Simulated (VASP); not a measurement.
Input of a VASP 6.6.1 run:

The input INCAR:

```
PREC = Accurate
ENCUT = 400
EDIFF = 1E-6
ISMEAR = 0
SIGMA = 0.1
LREAL = F
LASPH = T
NELM = 120
ALGO = Normal
ISIF = 2
LWAVE = F
LCHARG = F
LDIPOL = T
IDIPOL = 3
DIPOL = 0.5 0.5 0.500
GGA = PE
IVDW = 12
NBANDS = 18
GGA_COMPAT = F
NELMDL = -8
```

The input KPOINTS:

```
Automatic mesh
0
Gamma
  15 15 1
```

Contents of POSCAR:

```
PtSe2
1.0
    3.6130000000      0.0000000000      0.0000000000
   -1.8065000000      3.1289497839      0.0000000000
    0.0000000000      0.0000000000     32.0000000000
Pt Se
1 2
Direct
    0.0000000000      0.0000000000      0.5000000000
    0.3333333333      0.6666666667      0.5471093750
    0.3333333333      0.6666666667      0.4528906250
```

Potentials or basis: VASP PAW PBE potentials, release 64 (Pt, Se).

Run with:

```console
$ cat potpaw_PBE.64/Pt/POTCAR potpaw_PBE.64/Se/POTCAR > POTCAR
$ mpirun -np 1 vasp_std > vasp.out
```

Question: What does it give for the largest force?

Answer: 0.298 eV/Å.

Question: Estimate the dispersion energy per atom.

Answer: -0.303 eV.

Forces on the atoms (eV/Å):
```
Pt   0.000  0.000  0.000
Se   0.000  0.000 -0.298
Se   0.000  0.000  0.298
```

The PBE+D3(BJ) single point behind this (3 atoms in its input) took 3.1 min on one MPI rank of Intel Xeon 8481C. The host was shared with other jobs, which can slow a run.
